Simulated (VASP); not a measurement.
# LiH4BrO2 (P-1) in VASP: a series of runs, part 3 of 3

VASP 6.6.1.

### 5 Electric field gradients, PBE (11.50 Å³/atom)

This run uses another cell than the first one, of 11.50 Å³/atom.

The input, INCAR:

```
  PREC = Accurate
  ENCUT = 520
  EDIFF = 1E-8
  ISMEAR = -1
  SIGMA = 0.02
  LREAL = Auto
  LASPH = T
  NELM = 80
  ALGO = Normal
  ISIF = 2
  LWAVE = F
  LCHARG = F
  GGA = PE
  LEFG = T
  NBANDS = 40
```

The input, KPOINTS:

```
Automatic mesh
0
Gamma
  5 4 4
```

The input, POSCAR:

```
LiH4BrO2
1.0
    5.3698461562      0.0000000000      0.0000000000
    2.6807995193      5.9007619470      0.0000000000
    0.8983380486      2.7510621240      5.8093547056
Li H Br O
2 8 2 4
Direct
    0.3064018790      0.3853483653      0.4803294651
    0.6935981210      0.6146516347      0.5196705349
    1.0312238613      0.8617992688      0.2778502158
   -0.0312238613      0.1382007312      0.7221497842
    0.7965058262      0.3466190685      0.2816488482
    0.2034941738      0.6533809315      0.7183511518
    0.5848582324      0.6153231162      0.1314196124
    0.4151417676      0.3846768838      0.8685803876
    0.9265350801      0.7656335120      0.1342911659
    0.0734649199      0.2343664880      0.8657088341
    0.2492718427      0.1235761186      0.2284765832
    0.7507281573      0.8764238814      0.7715234168
    0.9842710405      0.7213065095      0.2938519626
    0.0157289595      0.2786934905      0.7061480374
    0.6168213587      0.4780276108      0.2900084645
    0.3831786413      0.5219723892      0.7099915355
```

Potentials or basis: VASP PAW PBE potentials, release 64 (Li_sv, H, Br, O).

On the command line:

```sh
cat potpaw_PBE.64/Li_sv/POTCAR potpaw_PBE.64/H/POTCAR potpaw_PBE.64/Br/POTCAR potpaw_PBE.64/O/POTCAR > POTCAR
mpirun -np 1 vasp_std > vasp.out
```

OUTCAR:

```text
PREC = Accurate
   ENCUT = 520
   EDIFF = 1E-8
   ISMEAR = -1
   LREAL = Auto
   LASPH = T
   NELM = 80
   ISIF = 2
   GGA = PE

 ion  position               nearest neighbor table
   1  0.306  0.385  0.480-  15 2.07  13 2.08  14 2.10  16 2.19
   2  0.694  0.615  0.520-  16 2.07  14 2.08  13 2.10  15 2.19
   3  0.031  0.862  0.278-  13 1.00
   4  0.969  0.138  0.722-  14 1.00
   5  0.797  0.347  0.282-  15 1.00
   6  0.203  0.653  0.718-  16 1.00
   7  0.585  0.615  0.131-  15 1.00
   8  0.415  0.385  0.869-  16 1.00
   9  0.927  0.766  0.134-  13 1.00
  10  0.073  0.234  0.866-  14 1.00
  11  0.249  0.124  0.228-
  12  0.751  0.876  0.772-
  13  0.984  0.721  0.294-   3 1.00   9 1.00   1 2.08   2 2.10
  14  0.016  0.279  0.706-   4 1.00  10 1.00   2 2.08   1 2.10
  15  0.617  0.478  0.290-   7 1.00   5 1.00   1 2.07   2 2.19
  16  0.383  0.522  0.710-   8 1.00   6 1.00   2 2.07   1 2.19

  LATTYP: Found a triclinic cell.
 ALAT       =     7.8301551493
 B/A-ratio  =     1.2436277571
[... 1245 lines left out ...]
    total drift:                                0.000000      0.000000      0.000000

  FREE ENERGIE OF THE ION-ELECTRON SYSTEM (eV)
  ---------------------------------------------------
  free  energy   TOTEN  =       -72.9891969412 eV

  energy  without entropy=      -72.9891969412  energy(sigma->0) =      -72.98919694

 Electric field gradients (V/A^2)
---------------------------------------------------------------------
 ion       V_xx      V_yy      V_zz      V_xy      V_xz      V_yz
---------------------------------------------------------------------
   1      -0.411     0.614    -0.204     0.019     0.584     0.108
   2      -0.411     0.614    -0.204     0.019     0.584     0.108
   3       0.629    12.944   -13.573    23.794    -1.391    -3.081
   4       0.629    12.944   -13.573    23.794    -1.391    -3.081
   5      -0.466    14.221   -13.755   -23.072    -1.276     0.171
   6      -0.466    14.221   -13.755   -23.072    -1.276     0.171
[... 8 lines left out ...]
  15     -68.771    23.831    44.940   -95.186   -11.825   -69.242
  16     -68.771    23.831    44.940   -95.186   -11.825   -69.242
---------------------------------------------------------------------

 Electric field gradients after diagonalization (V/A^2)
 (convention: |V_zz| > |V_xx| > |V_yy|)
----------------------------------------------------------------------
 ion       V_xx      V_yy      V_zz     asymmetry (V_yy - V_xx)/ V_zz
----------------------------------------------------------------------
   1       0.641     0.260    -0.902       0.422
   2       0.641     0.260    -0.902       0.422
   3     -17.941   -13.664    31.604       0.135
   4     -17.941   -13.664    31.604       0.135
   5     -17.563   -13.545    31.108       0.129
   6     -17.563   -13.545    31.108       0.129
[... 8 lines left out ...]
  15     123.006    17.903  -140.909       0.746
  16     123.006    17.903  -140.909       0.746
----------------------------------------------------------------------

           NMR quadrupolar parameters

 Cq : quadrupolar parameter    Cq=e*Q*V_zz/h
 eta: asymmetry parameters     (V_yy - V_xx)/ V_zz
 Q  : nuclear electric quadrupole moment in mb (millibarn)
----------------------------------------------------------------------
 ion       Cq(MHz)       eta       Q (mb)
----------------------------------------------------------------------
   1      -0.002       0.422       1.000
   2      -0.002       0.422       1.000
   3       0.076       0.135       1.000
   4       0.076       0.135       1.000
   5       0.075       0.129       1.000
   6       0.075       0.129       1.000
[... 8 lines left out ...]
  15      -0.341       0.746       1.000
  16      -0.341       0.746       1.000
----------------------------------------------------------------------
```

OSZICAR:

```text
N       E                     dE             d eps       ncg     rms          rms(c)
DAV:   1     0.344004576312E+03    0.34400E+03   -0.23826E+04  3360   0.121E+03
DAV:   2    -0.404090205142E+02   -0.38441E+03   -0.36942E+03  3976   0.285E+02
DAV:   3    -0.772897158950E+02   -0.36881E+02   -0.36699E+02  4888   0.884E+01
DAV:   4    -0.793359551501E+02   -0.20462E+01   -0.20339E+01  6144   0.156E+01
DAV:   5    -0.795044128578E+02   -0.16846E+00   -0.16845E+00  4600   0.273E+00    0.151E+01
DAV:   6    -0.731437369695E+02    0.63607E+01   -0.19659E+01  4048   0.211E+01    0.589E+00
DAV:   7    -0.730703321054E+02    0.73405E-01   -0.13768E+00  4744   0.492E+00    0.389E+00
DAV:   8    -0.730008723910E+02    0.69460E-01   -0.42127E-01  4256   0.339E+00    0.919E-01
DAV:   9    -0.729845011197E+02    0.16371E-01   -0.79975E-02  4472   0.150E+00    0.243E-01
DAV:  10    -0.729880603013E+02   -0.35592E-02   -0.76576E-03  4016   0.407E-01    0.893E-02
DAV:  11    -0.729888760383E+02   -0.81574E-03   -0.89416E-04  4704   0.124E-01    0.512E-02
DAV:  12    -0.729891766095E+02   -0.30057E-03   -0.30510E-04  3776   0.819E-02    0.958E-03
DAV:  13    -0.729891926539E+02   -0.16044E-04   -0.26960E-05  5160   0.220E-02    0.620E-03
DAV:  14    -0.729891966389E+02   -0.39849E-05   -0.51705E-06  3912   0.116E-02    0.160E-03
DAV:  15    -0.729891969288E+02   -0.28993E-06   -0.33921E-07  5000   0.302E-03    0.808E-04
DAV:  16    -0.729891969716E+02   -0.42827E-07   -0.71234E-08  3672   0.133E-03    0.351E-04
DAV:  17    -0.729891969499E+02    0.21671E-07   -0.84783E-09  3352   0.560E-04    0.180E-04
DAV:  18    -0.729891969412E+02    0.87257E-08   -0.24850E-09  2720   0.278E-04
   1 F= -.72989197E+02 E0= -.72989197E+02  d E =-.328957E-10
```

stdout:

```text
POSCAR found type information on POSCAR LiH BrO
 POSCAR found :  4 types and      16 ions
 scaLAPACK will be used
 LDA part: xc-table for (Slater+PW92), standard interpolation
 POSCAR, INCAR and KPOINTS ok, starting setup
 FFT: planning ... GRIDC
 FFT: planning ... GRID_SOFT
 FFT: planning ... GRID
 WAVECAR not read
 entering main loop
ion   1
     0.0000222    -0.0499769    -0.0638169     0.0528498    -0.2467271     0.2116471
     0.0000306    -0.0499769    -0.0638169     0.0528498    -0.2467271     0.2116471
     0.0000422    -0.0499769    -0.0638169     0.0528498    -0.2467271     0.2116471
     0.0000581    -0.0499769    -0.0638169     0.0528498    -0.2467271     0.2116471

     0.0000222    -0.0561269    -0.0716700     0.0593533    -0.2770885     0.2376916
     0.0000306    -0.0561269    -0.0716700     0.0593533    -0.2770885     0.2376916
     0.0000422    -0.0561269    -0.0716700     0.0593533    -0.2770885     0.2376916
     0.0000581    -0.0561269    -0.0716700     0.0593533    -0.2770885     0.2376916
[... 106 lines left out ...]
     0.0000501   -16.7879154    -2.4418688     1.1252796    -2.2287309   -26.3158976
     0.0000689   -16.7874812    -2.4418042     1.1252513    -2.2286739   -26.3152017
     0.0000949   -16.7867794    -2.4416998     1.1252055    -2.2285820   -26.3140754
     0.0001307   -16.7856506    -2.4415316     1.1251322    -2.2284344   -26.3122613

ion  12
     0.0000501    -0.2518299    -0.0365944     0.0081092    -0
```

Wall time 5.3 min (1 thread of Intel Xeon Platinum 8488C (Sapphire Rapids), shared host); peak memory 0.4 GiB.

What came out:

```
Free energy                             : -72.9892 eV
Largest force                           : 0.530 eV/Å
Band gap on the k mesh                  : 4.36 eV
Largest electric field gradient by atom : Li -0.9; H +31.6, +31.1, +33.9, +31.5 (each value once); Br +35.1; O -138.8, -140.9 (each value once) V/Å²
```

Forces in eV/Å, atoms in the order of the input:
```
Li  -0.003  0.052 -0.007
Li   0.003 -0.052  0.007
H   -0.263 -0.346  0.047
H    0.263  0.346 -0.047
H   -0.254  0.346  0.026
H    0.254 -0.346 -0.026
H   -0.015 -0.166  0.429
H    0.015  0.166 -0.429
H    0.140  0.073  0.406
H   -0.140 -0.073 -0.406
Br  -0.066  0.003 -0.037
Br   0.066 -0.003  0.037
O    0.117  0.245 -0.411
O   -0.117 -0.245  0.411
O    0.290 -0.161 -0.412
O   -0.290  0.161  0.412
```

Levels at points of the mesh, in eV from the valence-band top:
```
           k point  band 24  band 25  band 26  band 27  band 28  band 29
(0.00, 0.00, 0.00)    -0.37    -0.16     0.00     4.36     6.65     7.68
(0.00, 0.50, 0.00)    -0.44    -0.29    -0.08     5.85     6.42     7.36
(0.00, 0.00, 0.50)    -0.45    -0.28    -0.14     5.54     6.68     7.34
(0.00, 0.50, 0.50)    -0.38    -0.32    -0.09     5.84     6.54     7.24
```

Electric field gradients, principal values (V/Å²):
| atom | least | middle | greatest (by size) |
| --- | --- | --- | --- |
| 1 Li | 0.260 | 0.641 | -0.902 |
| 2 Li | 0.260 | 0.641 | -0.902 |
| 3 H | -13.664 | -17.941 | 31.604 |
| 4 H | -13.664 | -17.941 | 31.604 |
| 5 H | -13.545 | -17.563 | 31.108 |
| 6 H | -13.545 | -17.563 | 31.108 |
| 7 H | -15.058 | -18.803 | 33.860 |
| 8 H | -15.058 | -18.803 | 33.860 |
| 9 H | -13.623 | -17.904 | 31.527 |
| 10 H | -13.623 | -17.904 | 31.527 |
| 11 Br | -1.591 | -33.510 | 35.102 |
| 12 Br | -1.591 | -33.510 | 35.102 |
| 13 O | 17.032 | 121.784 | -138.816 |
| 14 O | 17.032 | 121.784 | -138.816 |
| 15 O | 17.903 | 123.006 | -140.909 |
| 16 O | 17.903 | 123.006 | -140.909 |

Caveat: the cutoff is under 1.25 times the usual one of these potentials, so pressure, stress and relaxed cells hold a basis-set (Pulay) error; without QUAD_EFG the Cq values of the log hold for a quadrupole moment of 1 mb, not for the nuclei.

### 6 The runs side by side

```csv
cell,gap on the mesh (eV),largest force (eV/Å)
"a = 5.265, b = 6.354, c = 6.363 Å, angles 63.7, 82.0, 65.6°, 16 atoms",4.58,0.40
"a = 5.301, b = 6.494, c = 6.421 Å, angles 63.4, 81.1, 63.7°, 16 atoms",4.45,0.95
"a = 5.406, b = 6.419, c = 6.408 Å, angles 63.7, 81.9, 65.1°, 16 atoms",4.42,0.27
"a = 5.370, b = 6.481, c = 6.490 Å, angles 63.7, 82.0, 65.6°, 16 atoms",4.36,0.53
```

Alike in all rows: task electric field gradients; level PBE; potentials or basis VASP PAW PBE potentials, release 64 (Li_sv, H, Br, O); no spin polarisation; k mesh 5 × 4 × 4; cutoff (eV) 520; smearing fermi-dirac 0.02 eV.

Caveats: the cutoff is under 1.25 times the usual one of these potentials, so pressure, stress and relaxed cells hold a basis-set (Pulay) error.

Absolute energies hang on the potentials; compare differences alone.
